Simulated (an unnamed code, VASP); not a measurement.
# One calculation of Ca2C, two programs

```
C Ca
1.0
     0.03911    3.12858    3.12858
     3.12858    0.03911    3.12858
     3.16769    3.16769    0.00000
C Ca
1 2
Direct
  0.00000 0.00000 0.00000
  0.25000 0.25000 0.25000
  0.75000 0.75000 0.75000
```

Change from the starting cell: shear_xy strain +2.5%.

Alike in both runs: task single point; functional PBE; k mesh 8 × 8 × 8; occupations fermi-dirac, width 0.02 eV; no spin polarisation.

|  | VASP | unnamed code |
| --- | --- | --- |
| version | VASP 6.6.1 | unnamed code |
| potentials or method | VASP PAW PBE potentials, release 64 (C, Ca_sv) | plane waves, PAW |
| plane-wave cutoff (eV) | 520 | 420 |
| valence electrons in the cell | 24 | 24 |

```tsv
	VASP	unnamed code	unnamed code less VASP
pressure (GPa)	1.0	0.8	-0.21
traceless stress, the component that is largest in VASP (GPa)	-0.39	-0.38	+0.009
```

Cost of the runs:

|  | VASP | unnamed code |
| --- | --- | --- |
| wall time | not given | 3.4 s |
| run on | 1 core | 2 threads |
| processor | AMD EPYC 7R43 (Zen 3) | Arm Neoverse V1 |
| launch command | `mpirun -np 1 vasp_std > vasp.out` | `dft run input.yaml --threads 2 --pin off --max-ram 2211MiB --backend cpu --events-out ev --progress --plain --runs-dir out` |

Each time is that of a single run on a shared host, so it is rough. A run may also have computed things that aren't shown. The unnamed code was a development build. These times show the scale of the cost.
